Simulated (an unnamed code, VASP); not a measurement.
Given: the input of a run of VASP 6.6.1 on WC.

The input INCAR:

```
ALGO = Normal
EDIFF = 1E-7
EDIFFG = -0.01
ENCUT = 600
GGA = PS
IBRION = 2
ISIF = 3
ISMEAR = -1
IVDW = 13
LASPH = T
LCHARG = F
LREAL = F
LWAVE = F
NELM = 60
NSW = 60
PREC = Accurate
SIGMA = 0.05
```

The input KPOINTS:

```
k-points
0
Gamma
  10 10 6
```

File POSCAR:

```
WC
1.0
    1.6403461100     -2.1180379000      0.0000000000
    1.6403461100      2.1180379000      0.0000000000
    0.0000000000      0.0000000000      4.3094211000
W C
1 1
Direct
    0.5000000000      0.5000000000      0.5000000000
    0.0000000000      0.0000000000      0.0000000000
```

Potentials or basis: VASP PAW PBE potentials, release 64 (W_sv, C).

Run with:

```bash
$ cat potpaw_PBE.64/W_sv/POTCAR potpaw_PBE.64/C/POTCAR > POTCAR
$ mpirun -np 1 vasp_std > vasp.out
```

Q: Translate it to the unnamed code. Potentials there: unnamed-code PAW.

A: As run (the cutoff follows the program's own potentials):

input.yaml

```yaml
crystal:
  lattice:
    - [1.64034611, -2.1180379, 0.0]
    - [1.64034611, 2.1180379, 0.0]
    - [0.0, 0.0, 4.3094211]
  atoms:
    - { symbol: W, position: [0.5, 0.5, 0.5] }
    - { symbol: C, position: [0.0, 0.0, 0.0] }
hamiltonian:
  xc: pbesol
  pseudopotentials: { kind: paw }
  dispersion: d4
kpoints:
  mp_grid: { grid: [10, 10, 6] }
scf:
  occupations: { method: fermi_dirac, width: 0.05 }
output:
  forces: true
  stress: true
  eigenvalues: true
relax:
  f_tol: 0.01
  max_steps: 40
  cell: { stress_tol: 0.05 }
```

Potentials or basis: unnamed-code PAW.

The run is started by

```bash
$ dft run input.yaml --threads 2 --pin off --max-ram 5632MiB --backend cpu --events-out ev --progress --plain --runs-dir out
```

Both were run:

|  | VASP | unnamed code | unnamed code less VASP |
| --- | --- | --- | --- |
| gap on the k mesh at the Fermi level, each at its own relaxed structure (eV) | none | none | - |
| relaxed volume (Å³/atom) | 11.18 | 11.15 | -0.022 |
| relaxed cell length with the largest relative difference (Å) | 2.995 | 2.992 | -0.0025 |

VASP's potentials were made for PBE, not for PBEsol. A gap of «none» marks a metal or a gap that the smearing closes.

Neither program's run includes spin-orbit coupling. Noted on VASP's run: the volume moved by over 15 %. Noted on the unnamed code's run: the volume moved by over 15 %; the plane-wave basis is chosen anew once the cell has moved, so the energies of steps on either side of that aren't comparable.

Cost of the runs:

- unnamed code: 33 s of wall time on 2 threads of an Arm Neoverse V1, started by `dft run input.yaml --threads 2 --pin off --max-ram 5632MiB --backend cpu --events-out ev --progress --plain --runs-dir out`.

Each time is that of a single run on a shared host, so it is rough. The unnamed code's time covers its whole relaxation, of 18 steps. The unnamed code was a development build.
